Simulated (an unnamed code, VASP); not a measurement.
# Hf4Te: VASP beside the unnamed code

```xyz
5
Lattice="4.7267 0.0000 0.0000 0.0000 4.7267 0.0000 0.0000 0.0000 4.7267" Properties=species:S:1:pos:R:3 pbc="T T T"
Hf    2.3634    2.3634    2.3634
Hf    0.0000    2.3634    2.3634
Hf    2.3634    0.0000    2.3634
Hf    2.3634    2.3634    0.0000
Te    0.0000    0.0000    0.0000
```

Change from the starting cell: species swapped into the Mn4N type (Pm-3m, No. 221).

Alike in both runs: task relaxation of cell and atoms; functional PBE; k mesh 4 × 4 × 4; occupations gaussian, width 0.1 eV; no spin polarisation.

|  | VASP | unnamed code |
| --- | --- | --- |
| version | VASP 6.6.1 | unnamed code |
| potentials or method | VASP PAW PBE potentials, release 64 (Hf_pv, Te), cutoff 600 eV | scalar-relativistic, plane waves, PAW |
| valence electrons in the cell | 46 | 120 |

|  | VASP | unnamed code | unnamed code less VASP |
| --- | --- | --- | --- |
| gap on the k mesh at the Fermi level, each at its own relaxed structure (eV) | none | none | - |
| relaxed volume (Å³/atom) | 27.84 | 28.03 | +0.192 |
| relaxed cell length with the largest relative difference (Å) | 5.182 | 5.194 | +0.0119 |

A gap of «none» marks a metal or a gap that the smearing closes. VASP's potentials hold 46 valence electrons a cell and the unnamed code's 120, so a difference there can come from the potentials and not from the codes.

Spin-orbit coupling is off throughout. Noted on VASP's run: the volume moved by over 15 %.

How long it took:

- unnamed code: 53 s of wall time on 1 thread of an Arm Neoverse V2, started by `dft run input.yaml --threads 1 --pin off --max-ram 2560MiB --backend cpu --events-out ev --progress --plain --runs-dir out`.

Each run was timed once on a shared host, so it is rough. The unnamed code's time covers its whole relaxation, of 7 steps. The unnamed code was a development build. These times show the scale of the cost.
